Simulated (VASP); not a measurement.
Set up this calculation in VASP 6.6.1, as the native input.

```yaml
Task: single point
Functional: PBE
Dispersion: D3(BJ)
Potentials_or_basis: VASP PAW PBE potentials, release 64 (B, As, F)
Cutoff: 520 eV
k_mesh: 9 × 9 × 1
Occupations: gaussian, width 0.02 eV
Spin: no spin polarisation
Dipole_correction: yes
Further_INCAR_settings: ALGO = Normal; EDIFF = 1e-06; NBANDS = 19; NELMDL = -8
```

The structure of BAsF2 lies in POSCAR:

```
BAsF2
1.0
    3.4926200417      0.0000000000      0.0000000000
   -1.7463100209      3.0246976819      0.0000000000
    0.0000000000      0.0000000000     32.0000000000
B As F
1 1 2
Direct
    0.3333333333      0.6666666667      0.5100569582
    0.6666666667      0.3333333333      0.4902305204
    0.3333333333      0.6666666667      0.5532199868
    0.6666666667      0.3333333333      0.4355550346
```

The input as run:

INCAR

```
SYSTEM = BAsF2
PREC     = Accurate       ! precision mode
ENCUT    = 520            ! plane-wave cutoff, eV
EDIFF    = 1E-6           ! SCF threshold, eV
ISMEAR   = 0              ! smearing method
SIGMA    = 0.02           ! smearing width, eV
LREAL    = .FALSE.        ! projectors in reciprocal space
LASPH    = .TRUE.         ! aspherical terms in the spheres
NELM     = 120            ! most SCF steps
ALGO     = Normal         ! electronic algorithm
ISIF     = 2              ! what is computed and relaxed
LWAVE    = .FALSE.        ! write WAVECAR
LCHARG   = .TRUE.         ! write CHGCAR
LDIPOL   = .TRUE.       
IDIPOL   = 3            
DIPOL    = 0.5 0.5 0.497
GGA      = PE             ! functional
IVDW     = 12             ! dispersion correction
LELF     = .TRUE.         ! ELF
LVHAR    = .TRUE.       
LVACPOTAV= .TRUE.       
NBANDS   = 19             ! bands
GGA_COMPAT= .FALSE.      
NELMDL   = -8
```

KPOINTS

```
Automatic mesh
0
G
  9 9 1
  0 0 0
```

Potentials or basis: VASP PAW PBE potentials, release 64 (B, As, F).

Command:

```bash
$ cat potpaw_PBE.64/B/POTCAR potpaw_PBE.64/As/POTCAR potpaw_PBE.64/F/POTCAR > POTCAR
$ mpirun -np 1 vasp_std > vasp.out
```

Results of the run:

```json
{
  "Largest force": "0.295 eV/Å",
  "Band gap on the k mesh": "0.99 eV",
  "Dispersion energy per atom": "-0.095 eV",
  "Ionisation potential of the upper face": "6.61 eV"
}
```

It took 3.9 min on 1 thread of Intel Xeon 8481C, with other jobs on the host, peak memory 0.48 GiB.
